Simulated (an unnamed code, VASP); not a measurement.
**ZrTi3C4 in VASP and in the unnamed code**

```
CELL_PARAMETERS angstrom
-2.22486 2.22486 4.42966
2.22486 -2.22486 4.42966
2.22486 2.22486 -4.42966
ATOMIC_POSITIONS crystal
Zr 0.00000 0.00000 0.00000
Ti 0.50000 0.50000 0.00000
Ti 0.75000 0.25000 0.50000
Ti 0.25000 0.75000 0.50000
C 0.74396 0.74396 0.00000
C 0.25604 0.25604 0.00000
C 0.50000 0.00000 0.50000
C 0.00000 0.50000 0.50000
```

Alike in both runs: task single point; functional PBE; k mesh 6 × 6 × 6; occupations gaussian, width 0.1 eV; collinear spin.

|  | VASP | unnamed code |
| --- | --- | --- |
| version | VASP 6.6.1 | unnamed code |
| potentials or method | VASP PAW PBE potentials, release 64 (Zr_sv, Ti_sv, C) | scalar-relativistic, plane waves, PAW |
| plane-wave cutoff (eV) | 520 | 420 |
| valence electrons in the cell | 64 | 64 |

|  | VASP | unnamed code | unnamed code less VASP |
| --- | --- | --- | --- |
| gap on the k mesh at the Fermi level (eV) | none | none | - |
| pressure (GPa) | 0.1 | -0.2 | -0.26 |
| net moment per atom (μB) | 0.00 | 0.00 | 0.000 |

A gap of «none» marks a metal or a gap that the smearing closes. The unnamed code's warnings: seeded moment not kept.

Time and hardware:

|  | VASP | unnamed code |
| --- | --- | --- |
| wall time | not given | 34 s |
| run on | 1 core | 1 thread |
| processor | AMD EPYC 7R43 (Zen 3) | Arm Neoverse V1 |
| launch command | `mpirun -np 1 vasp_std > vasp.out` | `dft run input.yaml --threads 1 --pin off --max-ram 2560MiB --backend cpu --events-out ev --progress --plain --runs-dir out` |

Each time is that of a single run on a host shared with other jobs, which can slow it. A time includes anything else that the run computed. The unnamed code was a development build.
